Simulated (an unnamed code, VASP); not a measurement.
**Mo: VASP beside the unnamed code**

```
Mo
1.0
    -1.57495    1.57495    1.57495
     1.57495   -1.57495    1.57495
     1.57495    1.57495   -1.57495
Mo
1
Direct
  0.00000 0.00000 0.00000
```

Alike in both runs: task relaxation of cell and atoms; functional r2SCAN; k mesh 16 × 16 × 16; occupations fermi-dirac, width 0.15 eV; no spin polarisation.

|  | VASP | unnamed code |
| --- | --- | --- |
| version | VASP 6.6.1 | unnamed code |
| potentials or method | VASP PAW PBE potentials, release 64 (Mo_sv) | scalar-relativistic, plane waves, PAW |
| plane-wave cutoff (eV) | 600 | 500 |
| valence electrons in the cell | 14 | 14 |

|  | VASP | unnamed code | unnamed code less VASP |
| --- | --- | --- | --- |
| gap on the k mesh at the Fermi level, each at its own relaxed structure (eV) | none | none | - |
| relaxed volume (Å³/atom) | 15.70 | 15.64 | -0.058 |
| relaxed length of the cell vector where the two differ most in proportion (Å) | 2.732 | 2.729 | -0.0034 |

VASP's potentials were made for PBE, not for r2SCAN. A gap of «none» marks a metal or a gap that the smearing closes.

Run times:

|  | VASP | unnamed code |
| --- | --- | --- |
| wall time | not given | 1.6 s |
| run on | 1 core | 4 threads |
| processor | Intel Xeon 6975P-C (Granite Rapids) | AMD EPYC 9R45 (Zen 5) |
| launch command | `mpirun -np 1 vasp_std > vasp.out` | `dft run input.yaml --threads 4 --pin off --max-ram 10240MiB --backend cpu --events-out ev --progress --plain --runs-dir out` |

Each run was timed once on a host shared with other jobs, which can slow it. The unnamed code's time covers its whole relaxation, of 4 steps. The unnamed code was a development build.
